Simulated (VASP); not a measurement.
# NiSO in VASP: notebook, part 2 of 2

VASP 6.6.1. Earlier steps stand in the parts before.

### Step 6. Single point, PBE

This run uses another cell than the first one.

INCAR

```
PREC = Accurate
ENCUT = 520
EDIFF = 1E-7
ISMEAR = -1
SIGMA = 0.02
LREAL = F
LASPH = T
NELM = 60
ALGO = Normal
ISIF = 2
LWAVE = F
LCHARG = F
LDIPOL = T
IDIPOL = 3
DIPOL = 0.5 0.5 0.313
GGA = PE
NBANDS = 18
```

KPOINTS

```
Automatic mesh
0
Gamma
  12 12 1
```

POSCAR

```
NiSO
1.0
    3.0900850705      0.0000000000      0.0000000000
   -1.5450425353      2.6760921709      0.0000000000
    0.0000000000      0.0000000000     28.7292417592
Ni O S
1 1 1
Direct
    0.0000000000      0.0000000000      0.3172237342
    0.3333333333      0.6666666667      0.3483902844
    0.6666666667      0.3333333333      0.2741949825
```

Potentials or basis: VASP PAW PBE potentials, release 64 (Ni, O, S).

Command:

```
> cat potpaw_PBE.64/Ni/POTCAR potpaw_PBE.64/O/POTCAR potpaw_PBE.64/S/POTCAR > POTCAR
> mpirun -np 1 vasp_std > vasp.out
```

OUTCAR:

```text
PREC = Accurate
   ENCUT = 520
   EDIFF = 1E-7
   ISMEAR = -1
   LREAL = F
   LASPH = T
   NELM = 60
   ISIF = 2
   GGA = PE

 ion  position               nearest neighbor table
   1  0.000  0.000  0.317-   2 2.00   2 2.00   2 2.00   3 2.17   3 2.17   3 2.17
   2  0.333  0.667  0.348-   1 2.00   1 2.00   1 2.00
   3  0.667  0.333  0.274-   1 2.17   1 2.17   1 2.17

  LATTYP: Found a hexagonal cell.
 ALAT       =     3.0900850705
 C/A-ratio  =     9.2972332812

  Lattice vectors:

 A1 = (   3.0900850705,   0.0000000000,   0.0000000000)
 A2 = (  -1.5450425353,   2.6760921709,   0.0000000000)
 A3 = (   0.0000000000,   0.0000000000,  28.7292417592)

Analysis of symmetry for initial positions (statically):
=====================================================================
 Subroutine PRICEL returns:
 Original cell was already a primitive cell.

 Routine SETGRP: Setting up the symmetry group for a
 hexagonal supercell.

 Subroutine GETGRP returns: Found  6 space group operations
 (whereof  6 operations were pure point group operations)
[... 165 lines left out ...]
 cond. band min:      -4.5180226137   @ k =   0.3333   0.3333   0.0000
 fundamental gap:      0.3671597720
 Fermi energy:        -4.6812429457

 k-point     1 :       0.0000    0.0000    0.0000
  band No.  band energies     occupation
      1     -22.4552      2.00000
      2     -18.9228      2.00000
      3      -9.9208      2.00000
      4      -9.3548      2.00000
      5      -9.3548      2.00000
      6      -7.0420      2.00000
[... 376 lines left out ...]
      5      -9.2472      2.00000
      6      -8.1094      2.00000
[... 10 lines left out ...]
     17       6.8267      0.00000
     18       7.4604      0.00000

------------------------ aborting loop because EDIFF is reached ----------------------------------------

 vacuum level on the upper side and lower side of the slab       (xc-potential included)         1.197        -1.214

  FORCE on cell =-STRESS in cart. coord.  units (eV):
  Direction    XX          YY          ZZ          XY          YZ          ZX
  --------------------------------------------------------------------------------------
  -------------------------------------------------------------------------------------
  Total        0.0513964      0.0513964     -0.0059383     -0.0000000     -0.0000000      0.0000000
  in kB        0.3466153      0.3466153     -0.0400475     -0.0000000     -0.0000000      0.0000000
  external PRESSURE =       0.2177277 kB  Pullay stress =       0.0000000 kB

 VOLUME and BASIS-vectors are now :
 -----------------------------------------------------------------------------
  energy-cutoff  :      520.00
  volume of cell :      237.57
      direct lattice vectors                 reciprocal lattice vectors
     3.090085070  0.000000000  0.000000000     0.323615686  0.186839603  0.000000000
    -1.545042535  2.676092171  0.000000000     0.000000000  0.373679207  0.000000000
     0.000000000  0.000000000 28.729241759     0.000000000  0.000000000  0.034807741

 POSITION                                       TOTAL-FORCE (eV/Angst)
 -----------------------------------------------------------------------------------
      0.00000      0.00000      9.11360        -0.000000     -0.000000      0.003014
     -0.00000      1.78406     10.00899         0.000000     -0.000000      0.007530
      1.54504      0.89203      7.87741         0.000000      0.000000     -0.010545
 -----------------------------------------------------------------------------------
    total drift:                                0.000000     -0.000000      0.000555

  FREE ENERGIE OF THE ION-ELECTRON SYSTEM (eV)
  ---------------------------------------------------
  free  energy   TOTEN  =       -15.4789277340 eV

  energy  without entropy=      -15.4789244054  energy(sigma->0) =      -15.47892607

 vacuum level on the upper side and lower side of the slab         3.127         0.670
```

OSZICAR:

```text
N       E                     dE             d eps       ncg     rms          rms(c)
DAV:   1     0.176056619485E+03    0.17606E+03   -0.79449E+03   692   0.919E+02
DAV:   2     0.654205031313E+01   -0.16951E+03   -0.16029E+03   958   0.219E+02
DAV:   3    -0.203778292560E+02   -0.26920E+02   -0.26262E+02   816   0.990E+01
[... 22 lines left out ...]
DAV:  26    -0.154789265431E+02   -0.70508E-06   -0.31791E-08   666   0.896E-04    0.596E-04
DAV:  27    -0.154789271433E+02   -0.60018E-06   -0.12531E-08   658   0.115E-03    0.418E-04
DAV:  28    -0.154789275108E+02   -0.36753E-06   -0.11754E-08   636   0.600E-04    0.152E-04
DAV:  29    -0.154789276708E+02   -0.16000E-06   -0.47417E-09   650   0.511E-04    0.224E-04
DAV:  30    -0.154789277340E+02   -0.63194E-07   -0.13523E-09   654   0.419E-04
   1 F= -.15478928E+02 E0= -.15478926E+02  d E =-.332859E-05
```

stdout:

```text
POSCAR found type information on POSCAR NiO S
 POSCAR found :  3 types and       3 ions
 scaLAPACK will be used
 LDA part: xc-table for (Slater+PW92), standard interpolation
 POSCAR, INCAR and KPOINTS ok, starting setup
 FFT: planning ... GRIDC
 FFT: planning ... GRID_SOFT
 FFT: planning ... GRID
 WAVECAR not read
 entering main loop
```

Run time: 72 s. Hardware: 1 thread of Intel Xeon 6975P-C (Granite Rapids), shared host; peak memory 0.37 GiB.

What came out:

```yaml
Free_energy: -15.4789 eV
Largest_force: 0.011 eV/Å
Band_gap_on_the_k_mesh: 0.37 eV (least direct gap 0.90 eV)
```

Forces on the atoms (eV/Å):
```
Ni   0.000  0.000  0.003
O    0.000  0.000  0.008
S    0.000  0.000 -0.011
```

Caveat: the run has no spin polarisation. Spin polarisation is off, so any magnetic state and its effect on volume and gap are missing.

### Step 7. Summary

| level | potentials or basis | cell | smearing | gap on the mesh (eV) | largest force (eV/Å) |
| --- | --- | --- | --- | --- | --- |
| LDA | VASP PAW LDA potentials, release 64 (Ni, O, S) | a = 3.018, b = 3.018, c = 28.729 Å, angles 90.0, 90.0, 120.0°, 3 atoms, atomic positions A | fermi-dirac 0.02 eV | 0.24 | 0.03 |
| PBE | VASP PAW PBE potentials, release 64 (Ni, O, S) | a = 3.048, b = 3.048, c = 28.729 Å, angles 90.0, 90.0, 120.0°, 3 atoms, atomic positions B | fermi-dirac 0.02 eV | 0.31 | 0.32 |
| LDA | VASP PAW LDA potentials, release 64 (Ni, O, S) | a = 3.048, b = 3.048, c = 28.729 Å, angles 90.0, 90.0, 120.0°, 3 atoms, atomic positions B | gaussian 0.01 eV | 0.23 | 0.64 |
| PBEsol | VASP PAW PBE potentials, release 64 (Ni, O, S) | a = 3.045, b = 3.045, c = 28.729 Å, angles 90.0, 90.0, 120.0°, 3 atoms, atomic positions C | fermi-dirac 0.02 eV | 0.30 | 0.03 |
| PBE | VASP PAW PBE potentials, release 64 (Ni, O, S) | a = 3.090, b = 3.090, c = 28.729 Å, angles 90.0, 90.0, 120.0°, 3 atoms, atomic positions D | fermi-dirac 0.02 eV | 0.37 | 0.01 |

Alike in all rows: task single point; no spin polarisation; k mesh 12 × 12 × 1; cutoff (eV) 520.

Caveats: the run has no spin polarisation; the PAW data sets were made with another functional, which shifts forces and pressure a little (at least some runs).

Total energies depend on the potentials used, so only differences within one code and one set of settings carry meaning.
